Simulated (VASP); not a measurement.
Crystal: SnS2.

```xyz
3
Lattice="3.6390 0.0000 0.0000 -1.8195 3.1515 0.0000 0.0000 0.0000 5.8680" Properties=species:S:1:pos:R:3 pbc="T T T"
Sn    0.0000    0.0000    0.0000
S     0.0000    2.1010    1.4670
S     1.8195    1.0505    4.4010
```

Program: VASP 6.6.1. Alike in all runs: task single point; no spin polarisation; cell as given; k mesh 6 × 6 × 4; cutoff (eV) 500; smearing fermi-dirac 0.01 eV.

Question: Order these runs on this cell by their pressure, lowest first.
A. level LDA; potentials or basis VASP PAW LDA potentials, release 64 (Sn_d, S)
B. level PBEsol; potentials or basis VASP PAW PBE potentials, release 64 (Sn_d, S)
C. level PBE; potentials or basis VASP PAW PBE potentials, release 64 (Sn_d, S)

Answer: A (-0.7 GPa), B (1.1 GPa), C (4.2 GPa).

Caveats: this functional lacks dispersion, which binds layers or chains, so the pressure and a relaxed spacing across them are unreliable (at least some runs); the PAW data sets were made with another functional, which shifts forces and pressure a little (at least some runs); the cell stands under pressure (at least some runs).

Wall times with 3 atoms in the input: LDA single point, 21 s; PBEsol single point, 23 s; PBE single point, 24 s. They ran on one MPI rank of AMD EPYC 7R13 (Zen 3). Launch command: `mpirun -np 1 vasp_std > vasp.out`. This isn't a like-for-like benchmark. The hosts were shared with other jobs, which can slow a run.
